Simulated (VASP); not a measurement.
# ZrB2 (P6/mmm) in VASP: single point with PBE

Aim: the single point of ZrB2 with PBE.

All numbers are computed with VASP 6.6.1; they aren't measurements. Logs are shortened: lines on timing, memory, paths and dates and some standing lists are left out, and cuts for length are marked.

**1. The cell of the first run**

The structure is hexagonal, space group P6/mmm (No. 191). Conventional cell: a = 3.170 Å, b = 3.170 Å, c = 3.533 Å, α = 90.00°, β = 90.00°, γ = 120.00°. Zr (site symmetry 6/mmm) has 12 B at 2.54 Å and 8 Zr at 3.17 to 3.53 Å within 3.6 Å. B (site symmetry -6m2) has 3 B at 1.83 Å within 2.4 Å.

**2. Single point, PBE**

File INCAR:

```
SYSTEM = ZrB2
ALGO = Normal
EDIFF = 1E-6
ENCUT = 500
GGA = PE
GGA_COMPAT = .FALSE.
ISIF = 2
ISMEAR = 0
LASPH = .TRUE.
LCHARG = .FALSE.
LREAL = .FALSE.
LWAVE = .FALSE.
NBANDS = 48
NELM = 120
PREC = Accurate
SIGMA = 0.1
```

File KPOINTS:

```
k-points
0
G
  3 3 4
  0 0 0
```

File POSCAR:

```
ZrB2
1.0
    6.3400000000      0.0000000000      0.0000000000
   -3.1700000000      5.4906010600      0.0000000000
    0.0000000000      0.0000000000      3.5330000000
Zr B
4 8
Direct
    0.0000000000      0.0000000000      0.0000000000
    0.0000000000      0.5000000000      0.0000000000
    0.5000000000      0.0000000000      0.0000000000
    0.5000000000      0.5000000000      0.0000000000
    0.1666666667      0.3333333333      0.5000000000
    0.3333333333      0.1666666667      0.5000000000
    0.1666666667      0.8333333333      0.5000000000
    0.3333333333      0.6666666667      0.5000000000
    0.6666666667      0.3333333333      0.5000000000
    0.8333333333      0.1666666667      0.5000000000
    0.6666666667      0.8333333333      0.5000000000
    0.8333333333      0.6666666667      0.5000000000
```

Potentials or basis: VASP PAW PBE potentials, release 64 (Zr_sv, B).

The run is started by

```console
cat potpaw_PBE.64/Zr_sv/POTCAR potpaw_PBE.64/B/POTCAR > POTCAR
mpirun -np 1 vasp_std > vasp.out
```

OUTCAR:

```text
SYSTEM = ZrB2
   EDIFF = 1E-6
   ENCUT = 500
   GGA = PE
   ISIF = 2
   ISMEAR = 0
   LASPH = .TRUE.
   LREAL = .FALSE.
   NELM = 120
   PREC = Accurate

 ion  position               nearest neighbor table
   1  0.000  0.000  0.000-   6 2.54  11 2.54   6 2.54  11 2.54   5 2.54   5 2.54  12 2.54  12 2.54
                             7 2.54  10 2.54   7 2.54  10 2.54   3 3.17   3 3.17   4 3.17   2 3.17
   2  0.000  0.500  0.000-   8 2.54   9 2.54   8 2.54   9 2.54   7 2.54   7 2.54  10 2.54  10 2.54
                            12 2.54   5 2.54   5 2.54  12 2.54   4 3.17   4 3.17   1 3.17   1 3.17
   3  0.500  0.000  0.000-   7 2.54  10 2.54   7 2.54  10 2.54   9 2.54   8 2.54   9 2.54   8 2.54
                            11 2.54   6 2.54   6 2.54  11 2.54   1 3.17   1 3.17   4 3.17   4 3.17
   4  0.500  0.500  0.000-   5 2.54  12 2.54   5 2.54  12 2.54  11 2.54   6 2.54  11 2.54   6 2.54
                             8 2.54   9 2.54   8 2.54   9 2.54   2 3.17   2 3.17   3 3.17   3 3.17
   5  0.167  0.333  0.500-   6 1.83  10 1.83   8 1.83   4 2.54   4 2.54   1 2.54   1 2.54   2 2.54
                             2 2.54
   6  0.333  0.167  0.500-   5 1.83   9 1.83   7 1.83   1 2.54   1 2.54   4 2.54   4 2.54   3 2.54
                             3 2.54
   7  0.167  0.833  0.500-   8 1.83  12 1.83   6 1.83   3 2.54   3 2.54   2 2.54   2 2.54   1 2.54
                             1 2.54
   8  0.333  0.667  0.500-   7 1.83  11 1.83   5 1.83   2 2.54   2 2.54   3 2.54   3 2.54   4 2.54
                             4 2.54
   9  0.667  0.333  0.500-  10 1.83   6 1.83  12 1.83   2 2.54   2 2.54   3 2.54   3 2.54   4 2.54
                             4 2.54
  10  0.833  0.167  0.500-   9 1.83   5 1.83  11 1.83   3 2.54   3 2.54   2 2.54   2 2.54   1 2.54
                             1 2.54
  11  0.667  0.833  0.500-  12 1.83   8 1.83  10 1.83   1 2.54   1 2.54   4 2.54   4 2.54   3 2.54
                             3 2.54
  12  0.833  0.667  0.500-  11 1.83   7 1.83   9 1.83   4 2.54   4 2.54   1 2.54   1 2.54   2 2.54
                             2 2.54

  LATTYP: Found a hexagonal cell.
 ALAT       =     6.3400000000
 C/A-ratio  =     0.5572555205

  Lattice vectors:

 A1 = (   6.3400000000,   0.0000000000,   0.0000000000)
 A2 = (  -3.1700000000,   5.4906010600,   0.0000000000)
 A3 = (   0.0000000000,   0.0000000000,   3.5330000000)

Analysis of symmetry for initial positions (statically):
=====================================================================
 Subroutine PRICEL returns following result:

  LATTYP: Found a hexagonal cell.
 ALAT       =     3.1700000000
 C/A-ratio  =     1.1145110410

  Lattice vectors:

 A1 = (   3.1700000000,   0.0000000000,   0.0000000000)
 A2 = (  -1.5850000000,   2.7453005300,   0.0000000000)
 A3 = (   0.0000000000,   0.0000000000,   3.5330000000)

   4 primitive cells build up your supercell.

 Routine SETGRP: Setting up the symmetry group for a
 hexagonal supercell.

 Subroutine GETGRP returns: Found 24 space group operations
 (whereof 24 operations were pure point group operations)
 out of a pool of 24 trial point group operations.

The static configuration has the point symmetry D_6h.

Analysis of symmetry for dynamics (positions and initial velocities):
=====================================================================
 Subroutine PRICEL returns following result:

  LATTYP: Found a hexagonal cell.
 ALAT       =     3.1700000000
 C/A-ratio  =     1.1145110410

  Lattice vectors:

 A1 = (   3.1700000000,   0.0000000000,   0.0000000000)
 A2 = (  -1.5850000000,   2.7453005300,   0.0000000000)
 A3 = (   0.0000000000,   0.0000000000,   3.5330000000)

   4 primitive cells build up your supercell.

 Routine SETGRP: Setting up the symmetry group for a
 hexagonal supercell.

 Subroutine GETGRP returns: Found 24 space group operations
 (whereof 24 operations were pure point group operations)
 out of a pool of 24 trial point group operations.

The dynamic configuration has the point symmetry D_6h.

 Subroutine INISYM returns: Found 24 space group operations
 (whereof 24 operations are pure point group operations),
 and found     4 'primitive' translations

----------------------------------------------------------------------------------------

                                     Primitive cell

  volume of cell :      30.7463

  direct lattice vectors                    reciprocal lattice vectors
     3.170000000  0.000000000  0.000000000     0.315457413  0.182129422  0.000000000
    -1.585000000  2.745300530  0.000000000     0.000000000  0.364258845  0.000000000
     0.000000000  0.000000000  3.533000000     0.000000000  0.000000000  0.283045570

  length of vectors
     3.170000000  3.170000000  3.533000000     0.364258845  0.364258845  0.283045570

  position of ions in fractional coordinates (direct lattice)
     0.000000000  0.000000000  0.000000000
     0.333333333  0.666666667  0.500000000
     0.666666667  0.333333333  0.500000000

  ion indices of the primitive-cell ions
   primitive index   ion index
                 1           1
                 2           7
                 3          10

----------------------------------------------------------------------------------------

 KPOINTS: k-points

Automatic generation of k-mesh.
 Grid dimensions read from file:
 generate k-points for:    3    3    4

 Generating k-lattice:

  Cartesian coordinates                     Fractional coordinates (reciprocal lattice)
     0.052576236  0.030354904  0.000000000     0.333333333  0.000000000  0.000000000
     0.000000000  0.060709807  0.000000000     0.000000000  0.333333333  0.000000000
     0.000000000  0.000000000  0.070761393     0.000000000  0.000000000  0.250000000

  Length of vectors
     0.060709807  0.060709807  0.070761393

  Shift w.r.t. Gamma in fractional coordinates (k-lattice)
     0.000000000  0.000000000  0.000000000

 Subroutine IBZKPT returns following result:
 ===========================================

 Found      9 irreducible k-points:

 Following reciprocal coordinates:
            Coordinates               Weight
  0.000000  0.000000  0.000000      1.000000
  0.333333 -0.000000  0.000000      6.000000
  0.333333  0.333333  0.000000      2.000000
  0.000000  0.000000  0.250000      2.000000
  0.333333 -0.000000  0.250000     12.000000
  0.333333  0.333333  0.250000      4.000000
  0.000000  0.000000  0.500000      1.000000
  0.333333 -0.000000  0.500000      6.000000
  0.333333  0.333333  0.500000      2.000000
   k-points           NKPTS =      9   k-points in BZ     NKDIM =      9   number of bands    NBANDS=     48
   number of dos      NEDOS =    301   number of ions     NIONS =     12
   total plane-waves  NPLWV =  64512
   dimension x,y,z NGX =    48 NGY =   48 NGZ =   28
   dimension x,y,z NGXF=    96 NGYF=   96 NGZF=   56
   ions per type =               4   8
   NGX,Y,Z   is equivalent  to a cutoff of  12.59, 12.59, 13.18 a.u.
   NGXF,Y,Z  is equivalent  to a cutoff of  25.17, 25.17, 26.35 a.u.
 SYSTEM =  ZrB2
   PREC   = accura    normal or accurate (medium, high low for compatibility)
   ISTART =      0    job   : 0-new  1-cont  2-samecut
   ICHARG =      2    charge: 1-file 2-atom 10-const
   ISPIN  =      1    spin polarized calculation?
   LNONCOLLINEAR =      F non collinear calculations
   LSORBIT =      F    spin-orbit coupling
   LASPH  =      T    aspherical Exc in radial PAW
   ENCUT  =  500.0 eV  36.75 Ry    6.06 a.u.  11.56 11.56  6.44*2*pi/ulx,y,z
   NELM   =    120;   NELMIN=  2; NELMDL= -5     # of ELM steps
   EDIFF  = 0.1E-05   stopping-criterion for ELM
   LREAL  =      F    real-space projection
   EDIFFG = 0.1E-04   stopping-criterion for IOM
   NSW    =      0    number of steps for IOM
   IBRION =     -1    ionic relax: 0-MD 1-quasi-New 2-CG
   NFREE  =      0    steps in history (QN), initial steepest desc. (CG)
   ISIF   =      2    stress and relaxation
   ISYM   =      2    0-nonsym 1-usesym 2-fastsym
   POTIM  = 0.5000    time-step for ionic-motion
   TEBEG  =    0.0;   TEEND  =   0.0 temperature during run
   PSTRESS=    0.0 pullay stress
   NELECT =      72.0000    total number of electrons
   NUPDOWN=      -1.0000    fix difference up-down
   EMIN   =  10.00;   EMAX   =-10.00  energy-range for DOS
   EFERMI =   0.00;   METHOD = LEGACY
   ISMEAR =     0;   SIGMA  =   0.10  broadening in eV -4-tet -1-fermi 0-gaus
   EFERMI_NEDOS =   21; number of points for ismear=-14 and -15
   IALGO  =     38    algorithm
   IMIX   =      4    mixing-type and parameters
     AMIX     =   0.40;   BMIX     =  1.00
     AMIX_MAG =   1.60;   BMIX_MAG =  1.00
  volume/ion in A,a.u.               =      10.25        69.16
  Fermi-wavevector in a.u.,A,eV,Ry     =   1.369519  2.588016 25.518847  1.875582
  Thomas-Fermi vector in A             =   2.495387
   LORBIT       =      0    0 simple, 1 ext, 2 COOP (PROOUT), +10 PAW based schemes
   GGA     = PE    functional components
   LHFCALC =     F    Hartree Fock is set to
   AEXX    =    0.0000 exact exchange contribution
   IVDW    =     0    specifies the selected vdW correction
   LEPSILON=     F    determine dielectric tensor
   LRPA    =     F    only Hartree local field effects (RPA)
 non-spin polarized calculation
 Gauss-broadening in eV      SIGMA  =   0.10
  energy-cutoff  :      500.00
  volume of cell :      122.99
 maximum number of plane-waves:      3139
 NGX is ok and might be reduce to    48

 number of electron      71.9999998 magnetization

 Free energy of the ion-electron system (eV)
  ---------------------------------------------------
  ext. energy  EPLUGINS =         0.00000000
  ---------------------------------------------------
  free energy    TOTEN  =       -99.72429406 eV

  energy without entropy =      -99.70931129  energy(sigma->0) =      -99.71680268

 E-fermi :  10.1915     XC(G=0): -12.4439

 val. band max:        9.8912072667   @ k =   0.3333  -0.0000   0.0000
 cond. band min:      10.2391593342   @ k =   0.3333  -0.0000   0.0000
 fundamental gap:      0.3479520676
 Fermi energy:        10.1914681341

 k-point     1 :       0.0000    0.0000    0.0000
  band No.  band energies     occupation
      1     -38.1032      2.00000
      2     -37.9869      2.00000
      3     -37.9869      2.00000
      4     -37.9869      2.00000
      5     -16.6656      2.00000
      6     -16.6656      2.00000
[... 40 lines left out ...]
     47      15.3840      0.00000
     48      15.5150      0.00000

 k-point     2 :       0.3333   -0.0000    0.0000
  band No.  band energies     occupation
      1     -38.0744      2.00000
      2     -38.0163      2.00000
      3     -37.9870      2.00000
      4     -37.9870      2.00000
      5     -16.5495      2.00000
      6     -16.5495      2.00000
[... 40 lines left out ...]
     47      14.4748      0.00000
     48      14.5431      0.00000

 k-point     3 :       0.3333    0.3333    0.0000
  band No.  band energies     occupation
      1     -38.0309      2.00000
      2     -38.0309      2.00000
      3     -38.0309      2.00000
      4     -37.9723      2.00000
      5     -16.3860      2.00000
      6     -16.3860      2.00000
[... 295 lines left out ...]
     47      15.2992      0.00000
     48      15.9021      0.00000

 k-point     9 :       0.3333    0.3333    0.5000
  band No.  band energies     occupation
      1     -38.0126      2.00000
      2     -38.0126      2.00000
      3     -38.0126      2.00000
      4     -37.9547      2.00000
      5     -16.5160      2.00000
      6     -16.5160      2.00000
[... 40 lines left out ...]
     47      14.8967      0.00000
     48      14.8967      0.00000

------------------------ aborting loop because EDIFF is reached ----------------------------------------

  FORCE on cell =-STRESS in cart. coord.  units (eV):
  Direction    XX          YY          ZZ          XY          YZ          ZX
  --------------------------------------------------------------------------------------
  -------------------------------------------------------------------------------------
  Total        1.2725313      1.2725313      0.0848023      0.0000000      0.0000000      0.0000000
  in kB       16.5777766     16.5777766      1.1047540      0.0000000      0.0000000      0.0000000
  external PRESSURE =      11.4201024 kB  Pullay stress =       0.0000000 kB

 VOLUME and BASIS-vectors are now :
 -----------------------------------------------------------------------------
  energy-cutoff  :      500.00
  volume of cell :      122.99
      direct lattice vectors                 reciprocal lattice vectors
     6.340000000  0.000000000  0.000000000     0.157728707  0.091064711  0.000000000
    -3.170000000  5.490601060  0.000000000     0.000000000  0.182129422  0.000000000
     0.000000000  0.000000000  3.533000000     0.000000000  0.000000000  0.283045570

 POSITION                                       TOTAL-FORCE (eV/Angst)
 -----------------------------------------------------------------------------------
      0.00000      0.00000      0.00000         0.000000      0.000000     -0.000000
     -1.58500      2.74530      0.00000         0.000000      0.000000     -0.000000
      3.17000      0.00000      0.00000         0.000000      0.000000      0.000000
      1.58500      2.74530      0.00000         0.000000      0.000000     -0.000000
      0.00000      1.83020      1.76650         0.000000     -0.000000      0.000000
      1.58500      0.91510      1.76650        -0.000000      0.000000      0.000000
     -1.58500      4.57550      1.76650         0.000000      0.000000      0.000000
     -0.00000      3.66040      1.76650        -0.000000      0.000000      0.000000
      3.17000      1.83020      1.76650         0.000000     -0.000000      0.000000
      4.75500      0.91510      1.76650        -0.000000     -0.000000      0.000000
      1.58500      4.57550      1.76650         0.000000     -0.000000      0.000000
      3.17000      3.66040      1.76650        -0.000000     -0.000000      0.000000
 -----------------------------------------------------------------------------------
    total drift:                               -0.000000      0.000000      0.000000

  FREE ENERGIE OF THE ION-ELECTRON SYSTEM (eV)
  ---------------------------------------------------
  free  energy   TOTEN  =       -99.7242940634 eV

  energy  without entropy=      -99.7093112897  energy(sigma->0) =      -99.71680268
```

Run time: 1.8 min. Hardware: 1 thread of AMD EPYC, shared host; peak memory 0.22 GiB.

What came out:

| Quantity | Value |
| --- | --- |
| Free energy | -99.7243 eV |
| Pressure | 1.1 GPa |
| Band gap on the k mesh | zero (bands 36 and 37 overlap by 0.61 eV) |

Stress tensor (GPa, compression positive):
```
1.66 0.00 0.00
0.00 1.66 0.00
0.00 0.00 0.11
```

Caveat: the k points lie up to 0.44 Å⁻¹ apart, too coarse for converged energies and pressures of a metal.

The gap in the log of VASP goes by the Fermi energy; the results here count the filled bands.